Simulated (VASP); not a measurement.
# PaCuGe (P-6m2) in VASP: further runs

Runs on PaCuGe. Level: PBEsol. Tasks: single point, relaxation of shape and atoms at fixed volume.

All numbers are computed with VASP 6.6.1; they aren't measurements. Logs are shortened: lines on timing, memory, paths and dates and some standing lists are left out, and cuts for length are marked.

## 1. The cell of the first run

The structure is hexagonal, space group P-6m2 (No. 187). Conventional cell: a = 4.108 Å, b = 4.108 Å, c = 3.942 Å, α = 90.00°, β = 90.00°, γ = 120.00°. Pa (site symmetry -6m2) has 6 Cu at 3.08 Å and 6 Ge at 3.08 Å and 8 Pa at 3.94 to 4.11 Å within 4.2 Å. Within 3.1 Å of Cu (site symmetry -6m2) lie 3 Ge at 2.37 Å and 6 Pa at 3.08 Å. Ge (site symmetry -6m2) has 3 Cu at 2.37 Å and 6 Pa at 3.08 Å within 3.1 Å.

## 2. Single point, PBEsol, collinear spin (19.20 Å³/atom)

The input, INCAR:

```
ALGO     = Normal         # electronic algorithm
EDIFF    = 1E-6           # SCF threshold, eV
ENCUT    = 520            # plane-wave cutoff, eV
GGA      = PS             # functional
ISIF     = 2              # what is computed and relaxed
ISMEAR   = 0              # smearing method
ISPIN    = 2              # spin polarisation
LASPH    = True           # aspherical terms in the spheres
LCHARG   = False          # write CHGCAR
LMAXMIX  = 6              # l up to which the mixer works
LORBIT   = 11             # projections on sites
LREAL    = False          # projectors in reciprocal space
LWAVE    = False          # write WAVECAR
MAGMOM   = 0.05 0 0       # initial moments
NBANDS   = 30             # bands
NELM     = 150            # most SCF steps
PREC     = Accurate       # precision mode
SIGMA    = 0.05           # smearing width, eV
```

The input, KPOINTS:

```
k-points
0
Gamma
  6 6 4
```

The input, POSCAR:

```
PaCuGe
1.0
    4.1075062599      0.0000000000      0.0000000000
   -2.0537531300      3.5572047672      0.0000000000
    0.0000000000      0.0000000000      3.9422367063
Pa Cu Ge
1 1 1
Direct
    0.0000000000      0.0000000000      0.0000000000
    0.6666666667      0.3333333333      0.5000000000
    0.3333333333      0.6666666667      0.5000000000
```

Potentials or basis: VASP PAW PBE potentials, release 64 (Pa, Cu, Ge_d).

The run is started by

```bash
$ cat potpaw_PBE.64/Pa/POTCAR potpaw_PBE.64/Cu/POTCAR potpaw_PBE.64/Ge_d/POTCAR > POTCAR
$ mpirun -np 1 vasp_std > vasp.out
```

OUTCAR:

```text
EDIFF = 1E-6
   ENCUT = 520
   GGA = PS
   ISIF = 2
   ISMEAR = 0
   ISPIN = 2
   LASPH = True
   LORBIT = 11
   LREAL = False
   NELM = 150
   PREC = Accurate

 ion  position               nearest neighbor table
   1  0.000  0.000  0.000-   2 3.08   3 3.08   2 3.08   3 3.08   3 3.08   3 3.08   2 3.08   2 3.08
                             2 3.08   2 3.08   3 3.08   3 3.08
   2  0.667  0.333  0.500-   3 2.37   3 2.37   3 2.37   1 3.08   1 3.08   1 3.08   1 3.08   1 3.08
                             1 3.08
   3  0.333  0.667  0.500-   2 2.37   2 2.37   2 2.37   1 3.08   1 3.08   1 3.08   1 3.08   1 3.08
                             1 3.08

  LATTYP: Found a hexagonal cell.
 ALAT       =     4.1075062599
 C/A-ratio  =     0.9597640166

  Lattice vectors:

 A1 = (   4.1075062599,   0.0000000000,   0.0000000000)
 A2 = (  -2.0537531300,   3.5572047672,   0.0000000000)
 A3 = (   0.0000000000,   0.0000000000,   3.9422367063)

Analysis of symmetry for initial positions (statically):
=====================================================================
 Subroutine PRICEL returns:
 Original cell was already a primitive cell.

 Routine SETGRP: Setting up the symmetry group for a
 hexagonal supercell.

 Subroutine GETGRP returns: Found 12 space group operations
 (whereof 12 operations were pure point group operations)
 out of a pool of 24 trial point group operations.

The static configuration has the point symmetry D_3h.

Analysis of symmetry for dynamics (positions and initial velocities):
=====================================================================
 Subroutine PRICEL returns:
 Original cell was already a primitive cell.

 Routine SETGRP: Setting up the symmetry group for a
 hexagonal supercell.

 Subroutine GETGRP returns: Found 12 space group operations
 (whereof 12 operations were pure point group operations)
 out of a pool of 24 trial point group operations.

The dynamic configuration has the point symmetry D_3h.

Analysis of structural, dynamic, and magnetic symmetry:
=====================================================================
 Subroutine PRICEL returns:
 Original cell was already a primitive cell.

 Routine SETGRP: Setting up the symmetry group for a
 hexagonal supercell.

 Subroutine GETGRP returns: Found 12 space group operations
 (whereof 12 operations were pure point group operations)
 out of a pool of 24 trial point group operations.

The overall configuration has the point symmetry D_3h.

 Subroutine INISYM returns: Found 12 space group operations
 (whereof 12 operations are pure point group operations),
 and found     1 'primitive' translations

----------------------------------------------------------------------------------------

                                     Primitive cell

  volume of cell :      57.6010

  direct lattice vectors                    reciprocal lattice vectors
     4.107506260  0.000000000  0.000000000     0.243456720  0.140559803  0.000000000
    -2.053753130  3.557204767  0.000000000     0.000000000  0.281119605  0.000000000
     0.000000000  0.000000000  3.942236706     0.000000000  0.000000000  0.253663104

  length of vectors
     4.107506260  4.107506260  3.942236706     0.281119605  0.281119605  0.253663104

  position of ions in fractional coordinates (direct lattice)
     0.000000000  0.000000000  0.000000000
     0.666666667  0.333333333  0.500000000
     0.333333333  0.666666667  0.500000000

  ion indices of the primitive-cell ions
   primitive index   ion index
                 1           1
                 2           2
                 3           3

----------------------------------------------------------------------------------------

 KPOINTS: k-points

Automatic generation of k-mesh.
 Grid dimensions read from file:
 generate k-points for:    6    6    4

 Generating k-lattice:

  Cartesian coordinates                     Fractional coordinates (reciprocal lattice)
     0.040576120  0.023426634  0.000000000     0.166666667 -0.000000000  0.000000000
     0.000000000  0.046853268  0.000000000     0.000000000  0.166666667  0.000000000
     0.000000000  0.000000000  0.063415776     0.000000000  0.000000000  0.250000000

  Length of vectors
     0.046853268  0.046853268  0.063415776

  Shift w.r.t. Gamma in fractional coordinates (k-lattice)
     0.000000000  0.000000000  0.000000000

 Subroutine IBZKPT returns following result:
 ===========================================

 Found     21 irreducible k-points:

 Following reciprocal coordinates:
            Coordinates               Weight
  0.000000  0.000000  0.000000      1.000000
  0.166667 -0.000000  0.000000      6.000000
  0.333333 -0.000000  0.000000      6.000000
  0.500000  0.000000  0.000000      3.000000
  0.166667  0.166667  0.000000      6.000000
  0.333333  0.166667  0.000000     12.000000
[... 13 lines left out ...]
  0.333333  0.166667  0.500000     12.000000
  0.333333  0.333333  0.500000      2.000000
   k-points           NKPTS =     21   k-points in BZ     NKDIM =     21   number of bands    NBANDS=     30
   number of dos      NEDOS =    301   number of ions     NIONS =      3
   total plane-waves  NPLWV =  30720
   dimension x,y,z NGX =    32 NGY =   32 NGZ =   30
   dimension x,y,z NGXF=    64 NGYF=   64 NGZF=   60
   ions per type =               1   1   1
   NGX,Y,Z   is equivalent  to a cutoff of  12.95, 12.95, 12.65 a.u.
   NGXF,Y,Z  is equivalent  to a cutoff of  25.90, 25.90, 25.30 a.u.
 SYSTEM =  unknown system
   PREC   = accura    normal or accurate (medium, high low for compatibility)
   ISTART =      0    job   : 0-new  1-cont  2-samecut
   ICHARG =      2    charge: 1-file 2-atom 10-const
   ISPIN  =      2    spin polarized calculation?
   LNONCOLLINEAR =      F non collinear calculations
   LSORBIT =      F    spin-orbit coupling
   LASPH  =      T    aspherical Exc in radial PAW
   ENCUT  =  520.0 eV  38.22 Ry    6.18 a.u.   7.64  7.64  7.33*2*pi/ulx,y,z
   NELM   =    150;   NELMIN=  2; NELMDL= -5     # of ELM steps
   EDIFF  = 0.1E-05   stopping-criterion for ELM
   LREAL  =      F    real-space projection
   EDIFFG = 0.1E-04   stopping-criterion for IOM
   NSW    =      0    number of steps for IOM
   IBRION =     -1    ionic relax: 0-MD 1-quasi-New 2-CG
   NFREE  =      0    steps in history (QN), initial steepest desc. (CG)
   ISIF   =      2    stress and relaxation
   ISYM   =      2    0-nonsym 1-usesym 2-fastsym
   POTIM  = 0.5000    time-step for ionic-motion
   TEBEG  =    0.0;   TEEND  =   0.0 temperature during run
   PSTRESS=    0.0 pullay stress
   NELECT =      38.0000    total number of electrons
   NUPDOWN=      -1.0000    fix difference up-down
   EMIN   =  10.00;   EMAX   =-10.00  energy-range for DOS
   EFERMI =   0.00;   METHOD = LEGACY
   ISMEAR =     0;   SIGMA  =   0.05  broadening in eV -4-tet -1-fermi 0-gaus
   EFERMI_NEDOS =   21; number of points for ismear=-14 and -15
   IALGO  =     38    algorithm
   IMIX   =      4    mixing-type and parameters
     AMIX     =   0.40;   BMIX     =  1.00
     AMIX_MAG =   1.60;   BMIX_MAG =  1.00
  volume/ion in A,a.u.               =      19.20       129.57
  Fermi-wavevector in a.u.,A,eV,Ry     =   1.425146  2.693136 27.634001  2.031042
  Thomas-Fermi vector in A             =   2.545562
   LORBIT       =     11    0 simple, 1 ext, 2 COOP (PROOUT), +10 PAW based schemes
   GGA     = PS    functional components
   LHFCALC =     F    Hartree Fock is set to
   AEXX    =    0.0000 exact exchange contribution
   IVDW    =     0    specifies the selected vdW correction
   LEPSILON=     F    determine dielectric tensor
   LRPA    =     F    only Hartree local field effects (RPA)
 spin polarized calculation
 Gauss-broadening in eV      SIGMA  =   0.05
  energy-cutoff  :      520.00
  volume of cell :       57.60
 maximum number of plane-waves:      1567
 NGX is ok and might be reduce to    32
   NGX = 15   NGY = 15   NGZ = 15

 number of electron      38.0000012 magnetization      -0.0000547

 number of electron      38.0000012 magnetization       0.0000017

 Free energy of the ion-electron system (eV)
  ---------------------------------------------------
  ext. energy  EPLUGINS =         0.00000000
  ---------------------------------------------------
  free energy    TOTEN  =       -20.60041076 eV

  energy without entropy =      -20.59894135  energy(sigma->0) =      -20.59967605

 E-fermi :   9.1318     XC(G=0): -11.9309

 val. band max:        9.1300193952   @ k =   0.0000   0.0000   0.0000
 cond. band min:       9.1517357864   @ k =   0.5000   0.0000   0.2500
 fundamental gap:      0.0217163912
 Fermi energy:         9.1317966562

 spin component 1

 k-point     1 :       0.0000    0.0000    0.0000
  band No.  band energies     occupation
      1     -33.3081      1.00000
      2     -14.7108      1.00000
      3     -14.7108      1.00000
      4     -14.6748      1.00000
      5     -14.6748      1.00000
      6     -14.6695      1.00000
[... 682 lines left out ...]
     29      14.7838      0.00000
     30      15.8765      0.00000
 Fermi energy:         9.1317966562

 spin component 2

 k-point     1 :       0.0000    0.0000    0.0000
  band No.  band energies     occupation
      1     -33.3081      1.00000
      2     -14.7108      1.00000
      3     -14.7108      1.00000
      4     -14.6748      1.00000
      5     -14.6748      1.00000
      6     -14.6695      1.00000
[... 682 lines left out ...]
     29      14.7838      0.00000
     30      15.8765      0.00000

------------------------ aborting loop because EDIFF is reached ----------------------------------------

  FORCE on cell =-STRESS in cart. coord.  units (eV):
  Direction    XX          YY          ZZ          XY          YZ          ZX
  --------------------------------------------------------------------------------------
  -------------------------------------------------------------------------------------
  Total       -1.6859623     -1.6859623     -1.7617333      0.0000000      0.0000000      0.0000000
  in kB      -46.8952275    -46.8952275    -49.0028049      0.0000000      0.0000000      0.0000000
  external PRESSURE =     -47.5977533 kB  Pullay stress =       0.0000000 kB

 VOLUME and BASIS-vectors are now :
 -----------------------------------------------------------------------------
  energy-cutoff  :      520.00
  volume of cell :       57.60
      direct lattice vectors                 reciprocal lattice vectors
     4.107506260  0.000000000  0.000000000     0.243456720  0.140559803  0.000000000
    -2.053753130  3.557204767  0.000000000     0.000000000  0.281119605  0.000000000
     0.000000000  0.000000000  3.942236706     0.000000000  0.000000000  0.253663104

 POSITION                                       TOTAL-FORCE (eV/Angst)
 -----------------------------------------------------------------------------------
      0.00000      0.00000      0.00000         0.000000     -0.000000      0.000000
      2.05375      1.18573      1.97112        -0.000000      0.000000      0.000000
     -0.00000      2.37147      1.97112         0.000000      0.000000      0.000000
 -----------------------------------------------------------------------------------
    total drift:                               -0.000006      0.000003     -0.000000

  FREE ENERGIE OF THE ION-ELECTRON SYSTEM (eV)
  ---------------------------------------------------
  free  energy   TOTEN  =       -20.6004107553 eV

  energy  without entropy=      -20.5989413544  energy(sigma->0) =      -20.59967605

 total charge

# of ion       s       p       d       f       tot
--------------------------------------------------
    1        2.154   5.923   1.249   1.124  10.450
    2        0.509   0.515   9.093   0.000  10.117
    3        1.110   1.365  10.044   0.000  12.519
--------------------------------------------------
tot          3.772   7.803  20.387   1.124  33.086

 magnetization (x)

# of ion       s       p       d       f       tot
--------------------------------------------------
    1       -0.000  -0.000   0.000  -0.000  -0.000
    2       -0.000   0.000  -0.000   0.000   0.000
    3        0.000   0.000   0.000   0.000   0.000
--------------------------------------------------
tot         -0.000   0.000   0.000  -0.000  -0.000
```

Run time: 92 s. Hardware: 1 thread of Intel Xeon Platinum 8488C (Sapphire Rapids), shared host; peak memory 0.25 GiB.

Results:

```
Free energy                                           : -20.6004 eV
Pressure                                              : -4.8 GPa
Band gap on the k mesh                                : zero (filled and empty bands overlap)
Net moment                                            : 0.00 μB per cell
Valence electrons inside the program's atomic spheres : Pa 10.45; Cu 10.12; Ge 12.52
```

Stress tensor (GPa, compression positive):
```
-4.69  0.00  0.00
 0.00 -4.69  0.00
 0.00  0.00 -4.90
```

Levels at points of the mesh, in eV from the Fermi level:
Spin up:
```
           k point  band 17  band 18  band 19  band 20  band 21  band 22
(0.00, 0.00, 0.00)    -0.99    -0.91    -0.62     0.00     0.43     0.43
(0.50, 0.00, 0.00)    -1.32    -0.94    -0.80     0.24     0.39     0.48
(0.00, 0.00, 0.50)    -0.56    -0.56    -0.09     0.37     0.89     0.89
(0.50, 0.00, 0.50)    -2.71    -2.03    -0.06     0.37     0.53     0.67
```
Spin down:
```tsv
k point	band 15	band 16	band 17	band 18	band 19	band 20	band 21	band 22	band 23	band 24
(0.00, 0.00, 0.00)	-3.59	-0.99	-0.99	-0.91	-0.62	0.00	0.43	0.43	0.66	0.66
(0.50, 0.00, 0.00)	-3.64	-3.59	-1.32	-0.94	-0.80	0.24	0.39	0.48	0.79	0.83
(0.00, 0.00, 0.50)	-3.67	-3.17	-0.56	-0.56	-0.09	0.37	0.89	0.89	0.91	0.91
(0.50, 0.00, 0.50)	-3.40	-3.06	-2.71	-2.03	-0.06	0.37	0.53	0.67	0.76	0.83
```

Caveat: the k points lie up to 0.40 Å⁻¹ apart; the PAW data sets were made with another functional, which shifts forces and pressure a little; spin-orbit coupling is left out, which moves the levels of the heavy elements.

(Continued in part 2 of 2.)

The gap in the log of VASP goes by the Fermi energy; the results here count the filled bands.